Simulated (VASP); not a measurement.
Here is a VASP 6.6.1 calculation.

File INCAR:

```
  PREC = Accurate
  ENCUT = 500
  EDIFF = 1E-6
  ISMEAR = 0
  SIGMA = 0.1
  LREAL = F
  LASPH = T
  NELM = 120
  ALGO = Normal
  ISIF = 2
  LWAVE = F
  LCHARG = F
  GGA = PE
  NBANDS = 20
  GGA_COMPAT = F
```

KPOINTS

```
regular mesh
0
Gamma
  10 10 6
```

POSCAR

```
Al2As
1.0
    3.7714865774      0.0000000000      0.0000000000
    0.0000000000      3.7714865774      0.0000000000
    0.0000000000      0.0000000000      7.4342100644
Al As
4 2
Direct
    0.0000000000      0.0000000000      0.0000000000
    0.5000000000      0.5000000000      0.0000000000
    0.0000000000      0.5000000000      0.3133236005
    0.5000000000      0.0000000000      0.6866763995
    0.0000000000      0.5000000000      0.6688483956
    0.5000000000      0.0000000000      0.3311516044
```

Potentials or basis: VASP PAW PBE potentials, release 64 (Al, As).

The run is started by

```sh
$ cat potpaw_PBE.64/Al/POTCAR potpaw_PBE.64/As/POTCAR > POTCAR
$ mpirun -np 1 vasp_std > vasp.out
```

Problem. Estimate the band gap on the k mesh.

Solution. Zero (bands 11 and 12 overlap by 4.42 eV).

Problem. Estimate the largest force.

Solution. 0.017 eV/Å.

Problem. Predict the pressure.

Solution. 2.3 GPa.

Stress tensor (GPa, compression positive):
```
2.43 0.00 0.00
0.00 2.43 0.00
0.00 0.00 2.07
```

Cost: the PBE single point behind this (6 atoms in its input) took 94 s of wall time on one MPI rank of Intel Xeon (Emerald Rapids). The host was shared, so the time is rough.
